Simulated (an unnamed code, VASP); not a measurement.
**Sn2PW3 in VASP and in the unnamed code**

File INCAR:

```
ALGO = Normal
EDIFF = 1E-7
EDIFFG = -0.04
ENCUT = 600
GGA = PE
IBRION = 2
ISIF = 3
ISMEAR = 0
LASPH = True
LCHARG = False
LREAL = False
LWAVE = False
NELM = 80
NSW = 90
PREC = Accurate
SIGMA = 0.1
```

Contents of KPOINTS:

```
k-points
0
Gamma
  6 6 6
```

The input POSCAR:

```
Sn2PW3
1.0
    2.5659506009      1.4814522701      6.4426038633
   -2.5659506009      1.4814522701      6.4426038633
    0.0000000000     -2.9629045403      6.4426038633
Sn P W
2 1 3
Direct
    0.7013880549      0.7013880549      0.7013880549
    0.2986119451      0.2986119451      0.2986119451
    0.5000000000      0.5000000000      0.5000000000
    0.0000000000      0.0000000000      0.5000000000
    0.5000000000      0.0000000000      0.0000000000
    0.0000000000      0.5000000000      0.0000000000
```

Input for the unnamed code:

```yaml
crystal:
  lattice:
    - [2.5659506009, 1.4814522701, 6.4426038633]
    - [-2.5659506009, 1.4814522701, 6.4426038633]
    - [0.0, -2.9629045403, 6.4426038633]
  atoms:
    - { symbol: Sn, position: [0.7013880549, 0.7013880549, 0.7013880549] }
    - { symbol: Sn, position: [0.2986119451, 0.2986119451, 0.2986119451] }
    - { symbol: P, position: [0.5, 0.5, 0.5] }
    - { symbol: W, position: [0.0, 0.0, 0.5] }
    - { symbol: W, position: [0.5, 0.0, 0.0] }
    - { symbol: W, position: [0.0, 0.5, 0.0] }
basis:
  ecutwfc: 420
kpoints:
  mp_grid: { grid: [6, 6, 6] }
hamiltonian:
  xc: pbe
scf:
  occupations: { method: gaussian, width: 0.1 }
  lower_state_search: "off"
output:
  forces: true
  stress: true
  eigenvalues: true
relax:
  adjacent_minimum: "off"
  f_tol: 0.04
  max_steps: 70
  cell: { stress_tol: 0.4 }
```

Alike in both runs: task relaxation of cell and atoms; functional PBE; k mesh 6 × 6 × 6; occupations gaussian, width 0.1 eV; no spin polarisation.

```csv
,VASP,unnamed code
version,VASP 6.6.1,unnamed code
potentials or method,"VASP PAW PBE potentials, release 64 (Sn_d, P, W_sv)","scalar-relativistic, plane waves, PAW"
plane-wave cutoff (eV),600,420
valence electrons in the cell,75,75
```

```csv
,VASP,unnamed code,unnamed code less VASP
"gap on the k mesh at the Fermi level, each at its own relaxed structure (eV)",none,none,-
relaxed volume (Å³/atom),24.91,24.89,-0.019
relaxed length of the cell vector where the two differ most in proportion (Å),7.130,7.127,-0.0029
```

A gap of «none» marks a metal or a gap that the smearing closes.

Neither program's run includes spin-orbit coupling.

How long it took:

- unnamed code: 51 s of wall time on 1 thread of an Arm Neoverse V2, started by `dft run input.yaml --threads 1 --pin off --max-ram 2560MiB --backend cpu --events-out ev --progress --plain --runs-dir out`.

Each time is that of a single run on a shared host, so it is rough. The unnamed code's time covers its whole relaxation, of 4 steps. The unnamed code was a development build.
